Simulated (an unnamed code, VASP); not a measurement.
**One calculation of BeTe5, two programs**

Contents of INCAR:

```
PREC = Accurate ; ENCUT = 600
EDIFF = 1E-6 ; ISMEAR = 0
SIGMA = 0.1 ; LREAL = F
LASPH = T ; NELM = 100
ALGO = Normal ; ISIF = 3
LWAVE = F ; LCHARG = F
GGA = PE ; IBRION = 2
NSW = 100 ; EDIFFG = -0.01
```

Contents of KPOINTS:

```
Automatic mesh
0
Gamma
  6 6 6
```

Contents of POSCAR:

```
BeTe5
1.0
    6.5089824960      0.0000000000      0.0000000000
   -3.2544912480      5.6369441943      0.0000000000
    0.0000000000      0.0000000000      6.5111597516
Be Te
1 5
Direct
    0.0000000000      0.0000000000      0.5000000000
    0.5000000000      0.0000000000      0.5000000000
    0.0000000000      0.5000000000      0.5000000000
    0.5000000000      0.5000000000      0.5000000000
    0.3333333333      0.6666666667      0.1417481611
    0.6666666667      0.3333333333      0.8582518389
```

Input for the unnamed code:

```yaml
crystal:
  lattice:
    - [6.508982496, 0.0, 0.0]
    - [-3.254491248, 5.6369441943, 0.0]
    - [0.0, 0.0, 6.5111597516]
  atoms:
    - { symbol: Be, position: [0.0, 0.0, 0.5] }
    - { symbol: Te, position: [0.5, 0.0, 0.5] }
    - { symbol: Te, position: [0.0, 0.5, 0.5] }
    - { symbol: Te, position: [0.5, 0.5, 0.5] }
    - { symbol: Te, position: [0.3333333333, 0.6666666667, 0.1417481611] }
    - { symbol: Te, position: [0.6666666667, 0.3333333333, 0.8582518389] }
basis:
  ecutwfc: 420
kpoints:
  mp_grid: { grid: [6, 6, 6] }
hamiltonian:
  xc: pbe
scf:
  occupations: { method: gaussian, width: 0.1 }
output:
  forces: true
  stress: true
  eigenvalues: true
  write_density: true
  write_potential: true
  elf: true
  volumetric_format: npy
relax:
  adjacent_minimum: "off"
  f_tol: 0.01
  max_steps: 80
  cell: { stress_tol: 0.05 }
```

Alike in both runs: task relaxation of cell and atoms; functional PBE; k mesh 6 × 6 × 6; occupations gaussian, width 0.1 eV; no spin polarisation.

|  | VASP | unnamed code |
| --- | --- | --- |
| version | VASP 6.6.1 | unnamed code |
| potentials or method | VASP PAW PBE potentials, release 64 (Be, Te) | scalar-relativistic, plane waves, PAW |
| plane-wave cutoff (eV) | 600 | 420 |
| valence electrons in the cell | 32 | 82 |

|  | VASP | unnamed code | unnamed code less VASP |
| --- | --- | --- | --- |
| gap on the k mesh at the Fermi level, each at its own relaxed structure (eV) | none | none | - |
| relaxed volume (Å³/atom) | 39.95 | 39.91 | -0.038 |
| relaxed length of the cell vector where the two differ most in proportion (Å) | 6.836 | 6.827 | -0.0089 |

A gap of «none» marks a metal or a gap that the smearing closes. VASP's potentials hold 32 valence electrons a cell and the unnamed code's 82, so a difference there can come from the potentials and not from the codes.

Neither program's run includes spin-orbit coupling.

How long it took:

- unnamed code: 5.2 min of wall time on 1 thread of an Intel Xeon at 2.5 GHz (Skylake/Cascade Lake), started by `dft run input.yaml --threads 1 --pin off --max-ram 2560MiB --backend cpu --events-out ev --progress --plain --runs-dir out`.

Each run was timed once on a host shared with other jobs, which can slow it. The unnamed code's time covers its whole relaxation, of 7 steps. The unnamed code was a development build. These times show the scale of the cost.
